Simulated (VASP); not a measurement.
Crystal: TePt.

```
Te Pt
1.0
     4.11100    0.00000    0.00000
    -2.05550    3.56023    0.00000
     0.00000    0.00000    5.44600
Te Pt
2 2
Direct
  0.33333 0.66667 0.25000
  0.66667 0.33333 0.75000
  0.00000 0.00000 0.00000
  0.00000 0.00000 0.50000
```

| Item | Value |
| --- | --- |
| Program | VASP 6.6.1 |
| Task | relaxation of cell and atoms |
| Functional | PBEsol |
| Potentials or basis | VASP PAW PBE potentials, release 64 (Te, Pt) |
| Cutoff | 500 eV |
| k mesh | 6 × 6 × 4 |
| Occupations | fermi-dirac, width 0.1 eV |
| Spin | no spin polarisation |

At the start: pressure 11.5 GPa; volume 19.93 Å³/atom.

**Question.** Where does the relaxation end?

**Answer.** Over 9 steps the energy falls by 49.1 meV/atom and the volume is 21.38 Å³/atom (+7.3 %); space group P6_3/mmc (No. 194, to 0.1 Å) before and after.

Step by step:
| step | energy change (eV) | largest force (eV/Å) | pressure (GPa) | volume (Å³) |
| --- | --- | --- | --- | --- |
| 1 | 0.0000 | 0.0000 | 11.49 | 79.71 |
| 2 | 0.3468 | 0.0000 | -12.83 | 97.35 |
| 3 | -0.1935 | 0.0000 | -0.42 | 85.74 |
| 4 | -0.1938 | 0.0000 | -0.08 | 85.53 |
| 5 | -0.1938 | 0.0000 | 0.11 | 85.41 |
| 6 | -0.1963 | 0.0000 | 0.14 | 85.42 |
| 7 | -0.1965 | 0.0000 | 0.16 | 85.42 |
| 8 | -0.1964 | 0.0000 | -0.23 | 85.67 |
| 9 | -0.1966 | 0.0000 | 0.00 | 85.52 |

Final structure:
```xyz
4
Lattice="4.2273 0.0000 0.0000 -2.1137 3.6610 0.0000 0.0000 0.0000 5.5257" Properties=species:S:1:pos:R:3 pbc="T T T"
Te    0.0000    2.4407    1.3814
Te    2.1137    1.2203    4.1442
Pt    0.0000    0.0000    5.5257
Pt    0.0000    0.0000    2.7628
```

Caveat: the PAW data sets were made with another functional, which shifts forces and pressure a little.

Timing: the PBEsol cell relaxation behind this (4 atoms in its input) needed 3.2 min (wall time) on one MPI rank of Intel Xeon 8481C. Launch command: `mpirun -np 1 vasp_std > vasp.out`. The host was shared with other jobs, which can slow a run.
